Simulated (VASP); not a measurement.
# LiCl (P6_3/mmc) in VASP: a series of runs, part 2 of 2

VASP 6.6.1. Earlier steps stand in the parts before.

## (3) Single point, HSE06 (uniaxial z strain -2.1%)

POSCAR reads:

```
LiCl
1.0
    4.1618736060      0.0000000000      0.0000000000
   -2.0809368030      3.6042882701      0.0000000000
    0.0000000000      0.0000000000      5.1210925909
Li Cl
2 2
Direct
    0.3333333333      0.6666666667      0.2500000000
    0.6666666667      0.3333333333      0.7500000000
    0.6666666667      0.3333333333      0.2500000000
    0.3333333333      0.6666666667      0.7500000000
```

INCAR.step1 reads:

```
PREC = Accurate
ENCUT = 520
EDIFF = 1E-5
ISMEAR = 0
SIGMA = 0.01
LREAL = F
LASPH = T
NELM = 80
ALGO = Normal
ISIF = 2
LWAVE = T
LCHARG = F
GGA = PE
NBANDS = 18
KPAR = 2
```

INCAR.step2 reads:

```
PREC = Accurate
ENCUT = 520
EDIFF = 1E-7
ISMEAR = 0
SIGMA = 0.01
LREAL = F
LASPH = T
NELM = 80
ALGO = Normal
ISIF = 2
LWAVE = F
LCHARG = F
GGA = PE
LHFCALC = T
HFSCREEN = 0.2079
PRECFOCK = Normal
ISTART = 1
NBANDS = 18
KPAR = 2
```

KPOINTS reads:

```
regular mesh
0
Gamma
  6 6 4
```

Potentials or basis: VASP PAW PBE potentials, release 64 (Li_sv, Cl).

Command:

```
> cat potpaw_PBE.64/Li_sv/POTCAR potpaw_PBE.64/Cl/POTCAR > POTCAR
> cp INCAR.step1 INCAR
> mpirun -np 2 vasp_std > vasp.out
> cp INCAR.step2 INCAR
> mpirun -np 2 vasp_std > vasp.out
```

OUTCAR:

```text
PREC = Accurate
   ENCUT = 520
   EDIFF = 1E-7
   ISMEAR = 0
   LREAL = F
   LASPH = T
   NELM = 80
   ISIF = 2
   GGA = PE
   LHFCALC = T
   HFSCREEN = 0.2079
   PRECFOCK = Normal
   ISTART = 1

 ion  position               nearest neighbor table
   1  0.333  0.667  0.250-   3 2.40   3 2.40   3 2.40   4 2.56   4 2.56
   2  0.667  0.333  0.750-   4 2.40   4 2.40   4 2.40   3 2.56   3 2.56
   3  0.667  0.333  0.250-   1 2.40   1 2.40   1 2.40   2 2.56   2 2.56
   4  0.333  0.667  0.750-   2 2.40   2 2.40   2 2.40   1 2.56   1 2.56

  LATTYP: Found a hexagonal cell.
 ALAT       =     4.1618736060
 C/A-ratio  =     1.2304776828

  Lattice vectors:

 A1 = (   4.1618736060,   0.0000000000,   0.0000000000)
 A2 = (  -2.0809368030,   3.6042882701,   0.0000000000)
 A3 = (   0.0000000000,   0.0000000000,   5.1210925909)

Analysis of symmetry for initial positions (statically):
=====================================================================
 Subroutine PRICEL returns:
[... 179 lines left out ...]

  energy without entropy =      -16.91336998  energy(sigma->0) =      -16.91336998

 E-fermi :  -1.0741     XC(G=0):  -6.6669

 val. band max:       -1.1846395187   @ k =   0.0000   0.0000   0.0000
 cond. band min:       5.8645134479   @ k =   0.0000   0.0000   0.0000
 fundamental gap:      7.0491529666
 Fermi energy:        -1.0741482965

 k-point     1 :       0.0000    0.0000    0.0000
  band No.  band energies     occupation
      1     -47.3996      2.00000
      2     -47.3942      2.00000
      3     -15.8390      2.00000
      4     -14.9681      2.00000
      5      -4.2652      2.00000
      6      -2.7186      2.00000
[... 418 lines left out ...]
      5      -3.7840      2.00000
      6      -3.7840      2.00000
[... 10 lines left out ...]
     17      12.4824      0.00000
     18      12.4830      0.00000

------------------------ aborting loop because EDIFF is reached ----------------------------------------

  FORCE on cell =-STRESS in cart. coord.  units (eV):
  Direction    XX          YY          ZZ          XY          YZ          ZX
  --------------------------------------------------------------------------------------
  -------------------------------------------------------------------------------------
  Total        0.2215254      0.2215254      0.5172710      0.0000000     -0.0000000      0.0000000
  in kB        4.6202250      4.6202250     10.7884164      0.0000000     -0.0000000      0.0000000
  external PRESSURE =       6.6762888 kB  Pullay stress =       0.0000000 kB

 VOLUME and BASIS-vectors are now :
 -----------------------------------------------------------------------------
  energy-cutoff  :      520.00
  volume of cell :       76.82
      direct lattice vectors                 reciprocal lattice vectors
     4.161873606  0.000000000  0.000000000     0.240276398  0.138723643  0.000000000
    -2.080936803  3.604288270  0.000000000     0.000000000  0.277447286  0.000000000
     0.000000000  0.000000000  5.121092591     0.000000000  0.000000000  0.195270830

 POSITION                                       TOTAL-FORCE (eV/Angst)
 -----------------------------------------------------------------------------------
     -0.00000      2.40286      1.28027        -0.000000     -0.000000     -0.000000
      2.08094      1.20143      3.84082         0.000000      0.000000      0.000000
      2.08094      1.20143      1.28027         0.000000      0.000000      0.000000
     -0.00000      2.40286      3.84082        -0.000000      0.000000     -0.000000
 -----------------------------------------------------------------------------------
    total drift:                                0.000000      0.000000      0.000000

  FREE ENERGIE OF THE ION-ELECTRON SYSTEM (eV)
  ---------------------------------------------------
  free  energy   TOTEN  =       -16.9133699776 eV

  energy  without entropy=      -16.9133699776  energy(sigma->0) =      -16.91336998
```

OUTCAR.step1:

```text
PREC = Accurate
   ENCUT = 520
   EDIFF = 1E-5
   ISMEAR = 0
   LREAL = F
[... 667 lines left out ...]
     -0.00000      2.40286      1.28027         0.000000     -0.000000      0.000000
      2.08094      1.20143      3.84082        -0.000000      0.000000      0.000000
      2.08094      1.20143      1.28027        -0.000000     -0.000000      0.000000
     -0.00000      2.40286      3.84082        -0.000000      0.000000      0.000000
 -----------------------------------------------------------------------------------
    total drift:                               -0.000000      0.000000     -0.000000

  FREE ENERGIE OF THE ION-ELECTRON SYSTEM (eV)
  ---------------------------------------------------
  free  energy   TOTEN  =       -14.7735193612 eV

  energy  without entropy=      -14.7735193612  energy(sigma->0) =      -14.77351936
```

Run time: 27 min. Hardware: 2 MPI ranks of Intel Xeon Platinum 8488C (Sapphire Rapids), shared host; peak memory 0.31 GiB.

What came out:

```
Free energy            : -16.9134 eV
Band gap on the k mesh : 7.05 eV
```

Levels at points of the mesh, in eV from the valence-band top:
```csv
k point,band 8,band 9,band 10,band 11,band 12,band 13
"(0.00, 0.00, 0.00)",-0.61,-0.61,0.00,7.05,9.47,10.22
"(0.50, 0.00, 0.00)",-1.47,-1.10,-0.63,8.60,10.09,10.40
"(0.00, 0.00, 0.50)",-1.08,-1.08,-1.08,9.08,9.08,10.21
"(0.50, 0.00, 0.50)",-1.43,-0.48,-0.48,8.63,8.63,10.85
```

Caveat: the cell differs from its parent crystal (uniaxial z strain -2.1%); the cutoff is under 1.25 times the usual one of these potentials, so pressure, stress and relaxed cells hold a basis-set (Pulay) error; the PAW data sets were made with another functional, which shifts forces and pressure a little.
